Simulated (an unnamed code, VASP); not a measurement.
**ZrO2: VASP beside the unnamed code**

```
Zr O
1.0
     5.14870    0.00000    0.00000
     0.00000    5.20230    0.00000
    -0.84776    0.00000    5.25516
Zr O
4 8
Direct
  0.27620 0.46030 0.70900
  0.72380 0.96030 0.79100
  0.72380 0.53970 0.29100
  0.27620 0.03970 0.20900
  0.06940 0.16850 0.84630
  0.93060 0.66850 0.65370
  0.93060 0.83150 0.15370
  0.06940 0.33150 0.34630
  0.44900 0.74410 0.97920
  0.55100 0.24410 0.52080
  0.55100 0.25590 0.02080
  0.44900 0.75590 0.47920
```

Alike in both runs: task single point; functional RPBE; dispersion D3(BJ); k mesh 5 × 5 × 5; occupations fermi-dirac, width 0.05 eV; no spin polarisation.

|  | VASP | unnamed code |
| --- | --- | --- |
| version | VASP 6.6.1 | unnamed code |
| potentials or method | VASP PAW PBE potentials, release 64 (Zr_sv, O) | unnamed-code PAW |
| plane-wave cutoff (eV) | 600 | 420 |
| valence electrons in the cell | 96 | 96 |

|  | VASP | unnamed code | unnamed code less VASP |
| --- | --- | --- | --- |
| gap on the k mesh at the Fermi level (eV) | 3.74 | 3.75 | +0.006 |
| least direct gap on the mesh (eV) | 3.80 | 3.80 | +0.005 |
| pressure (GPa) | -11.6 | -11.6 | -0.03 |
| traceless stress, the component that is largest in VASP (GPa) | -0.58 | -0.57 | +0.012 |
| rms of the force components (eV/Å) | 0.136 | 0.132 | -0.0037 |

VASP's potentials were made for PBE, not for RPBE. Atom by atom the forces differ by 0.007 eV/Å (rms over components).

Noted on the unnamed code's run: odd divisions of the mesh miss points on the zone boundary, where band edges often lie, so the gap on the mesh can be too wide.

Time and hardware:

- unnamed code: 8.6 s of wall time on 2 threads of an Arm Neoverse V2, started by `dft run input.yaml --threads 2 --pin off --max-ram 5120MiB --backend cpu --events-out ev --progress --plain --runs-dir out`.

Each time is that of a single run on a host shared with other jobs, which can slow it. A run may also have computed things that aren't shown. The unnamed code was a development build.
